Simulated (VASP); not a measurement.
# H14SO6 in VASP: further runs

The runs below take H14SO6 through single point, with LDA.

Program: VASP 6.6.1. These are calculated values, not measurements. Logs are shortened: lines on timing, memory, paths and dates and some standing lists are left out, and cuts for length are marked.

**1. The cell of the first run**

The cell holds an amorphous packing of atoms, 21 atoms: a = 6.214 Å, b = 6.214 Å, c = 6.214 Å, α = 90.00°, β = 90.00°, γ = 90.00°.

**2. Single point, LDA**

Input file INCAR:

```
  PREC = Accurate
  ENCUT = 520
  EDIFF = 1E-6
  ISMEAR = -1
  SIGMA = 0.05
  LREAL = F
  LASPH = T
  NELM = 120
  ALGO = Normal
  ISIF = 2
  LWAVE = F
  LCHARG = F
  GGA = CA
  NBANDS = 44
  GGA_COMPAT = F
```

Input file KPOINTS:

```
regular mesh
0
Gamma
  1 1 1
```

Input file POSCAR:

```
H14SO6
1.0
    6.2144650000      0.0000000000      0.0000000000
    0.0000000000      6.2144650000      0.0000000000
    0.0000000000      0.0000000000      6.2144650000
O H S
6 14 1
Direct
    0.7370706891      0.8296611213      0.8714668117
    0.7442957680      0.5521955631      0.1562483657
    0.9046635551      0.6742495130      0.5113714535
    0.3150874613      0.7862140989      0.5120794791
    0.3827521758      0.0453619097      0.8165948316
    0.4936225403      0.4306404493      0.8007768971
    0.7810648222      0.7152023545      1.0108512961
    0.8001010546      0.9734868569      0.9007050486
    0.7720053134      0.5873232853      0.3175333677
    0.8633567009      0.4506904456      0.1231320798
    1.0566154930      0.7087335756      0.5055302427
    0.8351644108      0.7325489805      0.6423400888
    0.3494106090      0.8281967957      0.3716973223
    0.3198022678      0.9156862256      0.6172051818
    0.4322656898      0.1997114796      0.8040434696
    0.5043394725     -0.0424171670      0.8700507606
    0.5861486065      0.4823102230      0.9292835345
    0.4697427695      0.5491703630      0.7037130308
    0.2878123861      0.3965747655      0.1668526575
    0.2047802989      0.1219091265      0.0347576179
    0.1255618947      0.2351449401      0.2151432183
```

Potentials or basis: VASP PAW LDA potentials, release 64 (O, H, S).

Command:

```sh
$ cat potpaw_LDA.64/O/POTCAR potpaw_LDA.64/H/POTCAR potpaw_LDA.64/S/POTCAR > POTCAR
$ mpirun -np 1 vasp_gam > vasp.out
```

OUTCAR:

```text
PREC = Accurate
   ENCUT = 520
   EDIFF = 1E-6
   ISMEAR = -1
   LREAL = F
   LASPH = T
   NELM = 120
   ISIF = 2
   GGA = CA

 ion  position               nearest neighbor table
   1  0.737  0.830  0.871-   8 0.99   7 1.15
   2  0.744  0.552  0.156-  10 0.99   9 1.04   7 1.38
   3  0.905  0.674  0.511-  11 0.97  12 0.99
   4  0.315  0.786  0.512-  13 0.94  14 1.04
   5  0.383  0.045  0.817-  16 0.99  15 1.01
   6  0.494  0.431  0.801-  18 0.96  17 1.04
   7  0.781  0.715  0.011-   1 1.15   2 1.38
   8  0.800  0.973  0.901-   1 0.99
   9  0.772  0.587  0.318-   2 1.04
  10  0.863  0.451  0.123-   2 0.99
  11  0.057  0.709  0.506-   3 0.97
  12  0.835  0.733  0.642-   3 0.99
  13  0.349  0.828  0.372-   4 0.94
  14  0.320  0.916  0.617-   4 1.04
  15  0.432  0.200  0.804-   5 1.01
  16  0.504  0.958  0.870-   5 0.99
  17  0.586  0.482  0.929-   6 1.04
  18  0.470  0.549  0.704-   6 0.96
  19  0.288  0.397  0.167-  21 1.45
  20  0.205  0.122  0.035-  21 1.41
  21  0.126  0.235  0.215-  20 1.41  19 1.45

  LATTYP: Found a simple cubic cell.
 ALAT       =     6.2144650000

  Lattice vectors:

 A1 = (   6.2144650000,   0.0000000000,   0.0000000000)
 A2 = (   0.0000000000,   6.2144650000,   0.0000000000)
 A3 = (   0.0000000000,   0.0000000000,   6.2144650000)

Analysis of symmetry for initial positions (statically):
=====================================================================
 Subroutine PRICEL returns:
 Original cell was already a primitive cell.

 Routine SETGRP: Setting up the symmetry group for a
 simple cubic supercell.

 Subroutine GETGRP returns: Found  1 space group operations
 (whereof  1 operations were pure point group operations)
 out of a pool of 48 trial point group operations.

The static configuration has the point symmetry C_1 .

Analysis of symmetry for dynamics (positions and initial velocities):
=====================================================================
 Subroutine PRICEL returns:
 Original cell was already a primitive cell.

 Routine SETGRP: Setting up the symmetry group for a
 simple cubic supercell.

 Subroutine GETGRP returns: Found  1 space group operations
 (whereof  1 operations were pure point group operations)
 out of a pool of 48 trial point group operations.

The dynamic configuration has the point symmetry C_1 .

 Subroutine INISYM returns: Found  1 space group operations
 (whereof  1 operations are pure point group operations),
 and found     1 'primitive' translations

----------------------------------------------------------------------------------------

                                     Primitive cell

  volume of cell :     240.0000

  direct lattice vectors                    reciprocal lattice vectors
     6.214465000  0.000000000  0.000000000     0.160914898  0.000000000  0.000000000
     0.000000000  6.214465000  0.000000000     0.000000000  0.160914898  0.000000000
     0.000000000  0.000000000  6.214465000     0.000000000  0.000000000  0.160914898

  length of vectors
     6.214465000  6.214465000  6.214465000     0.160914898  0.160914898  0.160914898

  position of ions in fractional coordinates (direct lattice)
     0.737070689  0.829661121  0.871466812
     0.744295768  0.552195563  0.156248366
     0.904663555  0.674249513  0.511371453
     0.315087461  0.786214099  0.512079479
     0.382752176  0.045361910  0.816594832
     0.493622540  0.430640449  0.800776897
[... 13 lines left out ...]
     0.204780299  0.121909127  0.034757618
     0.125561895  0.235144940  0.215143218

  ion indices of the primitive-cell ions
   primitive index   ion index
                 1           1
                 2           2
                 3           3
                 4           4
                 5           5
                 6           6
[... 13 lines left out ...]
                20          20
                21          21

----------------------------------------------------------------------------------------

 KPOINTS: regular mesh

Automatic generation of k-mesh.
 Grid dimensions read from file:
 generate k-points for:    1    1    1

 Generating k-lattice:

  Cartesian coordinates                     Fractional coordinates (reciprocal lattice)
     0.160914898  0.000000000  0.000000000     1.000000000  0.000000000  0.000000000
     0.000000000  0.160914898  0.000000000     0.000000000  1.000000000  0.000000000
     0.000000000  0.000000000  0.160914898     0.000000000  0.000000000  1.000000000

  Length of vectors
     0.160914898  0.160914898  0.160914898

  Shift w.r.t. Gamma in fractional coordinates (k-lattice)
     0.000000000  0.000000000  0.000000000

 Subroutine IBZKPT returns following result:
 ===========================================

 Found      1 irreducible k-points:

 Following reciprocal coordinates:
            Coordinates               Weight
  0.000000  0.000000  0.000000      1.000000
   k-points           NKPTS =      1   k-points in BZ     NKDIM =      1   number of bands    NBANDS=     44
   number of dos      NEDOS =    301   number of ions     NIONS =     21
   total plane-waves  NPLWV = 110592
   dimension x,y,z NGX =    48 NGY =   48 NGZ =   48
   dimension x,y,z NGXF=    96 NGYF=   96 NGZF=   96
   ions per type =               6  14   1
   NGX,Y,Z   is equivalent  to a cutoff of  12.84, 12.84, 12.84 a.u.
   NGXF,Y,Z  is equivalent  to a cutoff of  25.68, 25.68, 25.68 a.u.
 SYSTEM =  unknown system
   PREC   = accura    normal or accurate (medium, high low for compatibility)
   ISTART =      0    job   : 0-new  1-cont  2-samecut
   ICHARG =      2    charge: 1-file 2-atom 10-const
   ISPIN  =      1    spin polarized calculation?
   LNONCOLLINEAR =      F non collinear calculations
   LSORBIT =      F    spin-orbit coupling
   LASPH  =      T    aspherical Exc in radial PAW
   ENCUT  =  520.0 eV  38.22 Ry    6.18 a.u.  11.55 11.55 11.55*2*pi/ulx,y,z
   NELM   =    120;   NELMIN=  2; NELMDL= -5     # of ELM steps
   EDIFF  = 0.1E-05   stopping-criterion for ELM
   LREAL  =      F    real-space projection
   EDIFFG = 0.1E-04   stopping-criterion for IOM
   NSW    =      0    number of steps for IOM
   IBRION =     -1    ionic relax: 0-MD 1-quasi-New 2-CG
   NFREE  =      0    steps in history (QN), initial steepest desc. (CG)
   ISIF   =      2    stress and relaxation
   ISYM   =      2    0-nonsym 1-usesym 2-fastsym
   POTIM  = 0.5000    time-step for ionic-motion
   TEBEG  =    0.0;   TEEND  =   0.0 temperature during run
   PSTRESS=    0.0 pullay stress
   NELECT =      56.0000    total number of electrons
   NUPDOWN=      -1.0000    fix difference up-down
   EMIN   =  10.00;   EMAX   =-10.00  energy-range for DOS
   EFERMI =   0.00;   METHOD = LEGACY
   ISMEAR =    -1;   SIGMA  =   0.05  broadening in eV -4-tet -1-fermi 0-gaus
   EFERMI_NEDOS =   21; number of points for ismear=-14 and -15
   IALGO  =     38    algorithm
   IMIX   =      4    mixing-type and parameters
     AMIX     =   0.40;   BMIX     =  1.00
     AMIX_MAG =   1.60;   BMIX_MAG =  1.00
  volume/ion in A,a.u.               =      11.43        77.12
  Fermi-wavevector in a.u.,A,eV,Ry     =   1.007861  1.904580 13.820564  1.015783
  Thomas-Fermi vector in A             =   2.140692
   LORBIT       =      0    0 simple, 1 ext, 2 COOP (PROOUT), +10 PAW based schemes
   GGA     = CA    functional components
   LHFCALC =     F    Hartree Fock is set to
   AEXX    =    0.0000 exact exchange contribution
   IVDW    =     0    specifies the selected vdW correction
   LEPSILON=     F    determine dielectric tensor
   LRPA    =     F    only Hartree local field effects (RPA)
 non-spin polarized calculation
  energy-cutoff  :      520.00
  volume of cell :      240.00
 maximum number of plane-waves:      3226
 NGX is ok and might be reduce to    48
   NGX = 23   NGY = 23   NGZ = 23

 number of electron      55.9999996 magnetization

 Free energy of the ion-electron system (eV)
  ---------------------------------------------------
  ext. energy  EPLUGINS =         0.00000000
  ---------------------------------------------------
  free energy    TOTEN  =      -104.96195091 eV

  energy without entropy =     -104.96195091  energy(sigma->0) =     -104.96195091

 E-fermi :  -1.9061     XC(G=0):  -7.0290

 val. band max:       -3.1903920297   @ k =   0.0000   0.0000   0.0000
 cond. band min:       0.7259299807   @ k =   0.0000   0.0000   0.0000
 fundamental gap:      3.9163220105
 Fermi energy:        -1.9061255876

 k-point     1 :       0.0000    0.0000    0.0000
  band No.  band energies     occupation
      1     -22.6849      2.00000
      2     -22.0767      2.00000
      3     -21.6271      2.00000
      4     -21.3873      2.00000
      5     -21.1076      2.00000
      6     -20.7680      2.00000
[... 32 lines left out ...]
     39       6.9428      0.00000
     40       7.1169      0.00000
 [bands above 40 left out]

------------------------ aborting loop because EDIFF is reached ----------------------------------------

  FORCE on cell =-STRESS in cart. coord.  units (eV):
  Direction    XX          YY          ZZ          XY          YZ          ZX
  --------------------------------------------------------------------------------------
  -------------------------------------------------------------------------------------
  Total       -0.2610117     -0.5160595     -2.2557514     -1.1304609     -0.6823054     -1.3699379
  in kB       -1.7424461     -3.4450785    -15.0588075     -7.5466615     -4.5548930     -9.1453481
  external PRESSURE =      -6.7487774 kB  Pullay stress =       0.0000000 kB

 VOLUME and BASIS-vectors are now :
 -----------------------------------------------------------------------------
  energy-cutoff  :      520.00
  volume of cell :      240.00
      direct lattice vectors                 reciprocal lattice vectors
     6.214465000  0.000000000  0.000000000     0.160914898  0.000000000  0.000000000
     0.000000000  6.214465000  0.000000000     0.000000000  0.160914898  0.000000000
     0.000000000  0.000000000  6.214465000     0.000000000  0.000000000  0.160914898

 POSITION                                       TOTAL-FORCE (eV/Angst)
 -----------------------------------------------------------------------------------
      4.58050      5.15590      5.41570         0.728126     -0.119142      1.330011
      4.62540      3.43160      0.97100        -0.115944     -0.088160     -0.536989
      5.62200      4.19010      3.17790        -1.791878     -0.963900     -0.729866
      1.95810      4.88590      3.18230        -0.736287     -0.904067      2.228492
      2.37860      0.28190      5.07470        -1.101665     -0.008719      0.192612
      3.06760      2.67620      4.97640         1.287797     -0.058919      2.021543
[... 13 lines left out ...]
      1.27260      0.75760      0.21600        -0.039201      0.111902      0.167782
      0.78030      1.46130      1.33700         1.407544      0.982388     -0.746871
 -----------------------------------------------------------------------------------
    total drift:                                0.000996     -0.000451     -0.000517

  FREE ENERGIE OF THE ION-ELECTRON SYSTEM (eV)
  ---------------------------------------------------
  free  energy   TOTEN  =      -104.9619509077 eV

  energy  without entropy=     -104.9619509077  energy(sigma->0) =     -104.96195091
```

It used 22 s of CPU time on 1 thread of AMD EPYC 7R13 Processor (Zen 3), on a shared host.

What came out:

```
Free energy            : -104.9620 eV
Pressure               : -0.7 GPa
Largest force          : 2.515 eV/Å
Band gap on the k mesh : 3.92 eV
```

Forces in eV/Å, atoms in the order of the input:
```
O    0.728 -0.119  1.330
O   -0.116 -0.088 -0.537
O   -1.792 -0.964 -0.730
O   -0.736 -0.904  2.228
O   -1.102 -0.009  0.193
O    1.288 -0.059  2.022
H   -0.967  1.077 -0.855
H    0.115 -0.668 -0.146
H    0.610  0.558  0.191
H    0.374 -0.535  0.254
H    1.386  0.403  0.116
H    0.038  0.255  0.474
H    0.593  0.902 -1.900
H    0.376 -0.176 -0.208
H   -0.028  0.412 -0.271
H    0.497 -0.516 -0.074
H   -1.033 -0.363 -1.152
H   -0.300  0.871 -0.768
H   -1.298 -1.172  0.412
H   -0.039  0.112  0.168
S    1.408  0.982 -0.747
```

Caveat: the k points lie up to 1.01 Å⁻¹ apart.

**3. Single point, LDA**

Input file INCAR:

```
ALGO = Normal
EDIFF = 1E-6
ENCUT = 520
GGA = CA
GGA_COMPAT = False
ISIF = 2
ISMEAR = -1
LASPH = True
LCHARG = False
LREAL = False
LWAVE = False
NBANDS = 44
NELM = 120
PREC = Accurate
SIGMA = 0.05
```

Input file KPOINTS:

```
k-points
0
Gamma
  1 1 1
```

Input file POSCAR:

```
H14SO6
1.0
    6.2144650000      0.0000000000      0.0000000000
    0.0000000000      6.2144650000      0.0000000000
    0.0000000000      0.0000000000      6.2144650000
O H S
6 14 1
Direct
    0.7158299226      0.8376746832      0.9143667234
    0.7034877500      0.5252101347      0.1646481234
    0.8575959475      0.6248003650      0.5214447261
    0.2795252689      0.7720374964      0.5166494622
    0.3685272988      0.0648326123      0.7951770587
    0.4668141184      0.4396355921      0.6724633577
    0.7342224954      0.6886996708      1.0133615685
    0.8469111983      0.9247135514      0.9486415967
    0.7675640622      0.5715858083      0.3144116187
    0.7900438734      0.3945311463      0.1390626546
    1.0169660622      0.6747805322      0.5227320453
    0.8109628102      0.6873801687      0.6613924127
    0.2931708522      0.8519317431      0.3871934269
    0.2845458137      0.9054520381      0.6309151311
    0.4020297805      0.2007252434      0.7166505886
    0.5083945279     -0.0135168514      0.8504835090
    0.5332719711      0.5257894284      0.7971563119
    0.4124892489      0.5592436356      0.5814338000
    0.2788494263      0.3933403760      0.2091893671
    0.2188603524      0.1345731290      0.0258912070
    0.1250469670      0.2247498377      0.2047802989
```

Potentials or basis: VASP PAW LDA potentials, release 64 (O, H, S).

Command:

```sh
$ cat potpaw_LDA.64/O/POTCAR potpaw_LDA.64/H/POTCAR potpaw_LDA.64/S/POTCAR > POTCAR
$ mpirun -np 1 vasp_gam > vasp.out
```

It used 22 s of CPU time on 1 thread of AMD EPYC 7R13 Processor (Zen 3), on a shared host.

The run converged. Its results:

```yaml
Free_energy: -105.0176 eV
Pressure: -2.3 GPa
Largest_force: 2.261 eV/Å
Band_gap_on_the_k_mesh: 3.75 eV
```

Forces on the atoms (eV/Å):
```
O    1.143 -0.432  0.194
O    0.273 -0.018 -0.146
O    2.067  0.697  0.595
O   -0.865  0.516  1.820
O    0.340 -1.921  0.648
O    1.139  0.931  1.702
H   -0.569  0.776  0.192
H   -0.882 -0.395 -0.305
H   -0.482  0.237  0.127
H    0.158 -0.109 -0.216
H   -0.821 -0.385 -0.459
H   -0.647  0.046 -0.211
H    0.151  0.742 -1.663
H    0.553 -0.974 -0.185
H    0.402  0.927  0.069
H   -0.816  0.569 -0.518
H   -0.755 -1.361 -1.296
H   -0.428  0.313 -0.297
H   -0.794 -0.942 -0.091
H    0.309  0.020 -0.489
S    0.526  0.763  0.529
```

Stress tensor (GPa, compression positive):
```
-3.29 -0.97 -1.63
-0.97 -2.45 -1.80
-1.63 -1.80 -1.08
```

Levels at points of the mesh, in eV from the valence-band top:
| k point | band 24 | band 25 | band 26 | band 27 | band 28 | band 29 | band 30 | band 31 | band 32 | band 33 |
| --- | --- | --- | --- | --- | --- | --- | --- | --- | --- | --- |
| (0.00, 0.00, 0.00) | -1.27 | -0.96 | -0.85 | -0.56 | 0.00 | 3.75 | 5.89 | 6.76 | 7.14 | 7.66 |

Caveat: the k points lie up to 1.01 Å⁻¹ apart.
